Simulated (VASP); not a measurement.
Input of a VASP 6.6.1 run:

File INCAR:

```
ALGO = Normal
EDIFF = 1E-6
ENCUT = 520
GGA = PE
GGA_COMPAT = F
ISIF = 2
ISMEAR = -1
LASPH = T
LCHARG = F
LREAL = F
LWAVE = F
NBANDS = 60
NELM = 120
PREC = Accurate
SIGMA = 0.24
```

Contents of KPOINTS:

```
k-points
0
Gamma
  2 2 2
```

Contents of POSCAR:

```
CaF2
1.0
    5.5211500000      0.0000000000      0.0000000000
    0.0000000000      5.5211500000      0.0000000000
    0.0000000000      0.0000000000      5.5211500000
Ca F
4 8
Direct
   -0.0326924644     -0.0924626210      0.0587377630
    0.5136429910      0.4325729241      0.0194705813
    0.5015621745     -0.1042717550      0.5018700814
    0.0161198301      0.4505220833      0.5603904984
    0.3055885096      0.2712116135      0.3811524773
    0.8521231990      0.8867717776      0.7176946832
    0.8014272389      0.6794780073      0.2850855347
    0.2389719533      0.1713773399      0.7677929417
    0.6607681371      0.3419758565      0.6710920732
    0.2201171857      0.6984233357      0.3119096565
    0.2788368365      0.6911422439      0.8410204396
    0.7657643788      0.2408556188      0.1995779865
```

Potentials or basis: VASP PAW PBE potentials, release 64 (Ca_sv, F).

Launch:

```console
$ cat potpaw_PBE.64/Ca_sv/POTCAR potpaw_PBE.64/F/POTCAR > POTCAR
$ mpirun -np 1 vasp_std > vasp.out
```

(1) Predict the band gap on the k mesh.

(2) What does it give for the largest force?

(3) What does it give for the pressure?

Answers

(1) 4.67 eV.

(2) 3.904 eV/Å.

(3) 9.0 GPa.

Caveat: the k points lie up to 0.57 Å⁻¹ apart; forces of over 1 eV/Å act on the atoms, so gaps and moduli don't describe the material at rest.

Time and hardware: the PBE single point behind this (12 atoms in its input) needed 67 s of wall time on one MPI rank of AMD EPYC 9R45 (Zen 5). The host was shared with other jobs, which can slow a run.
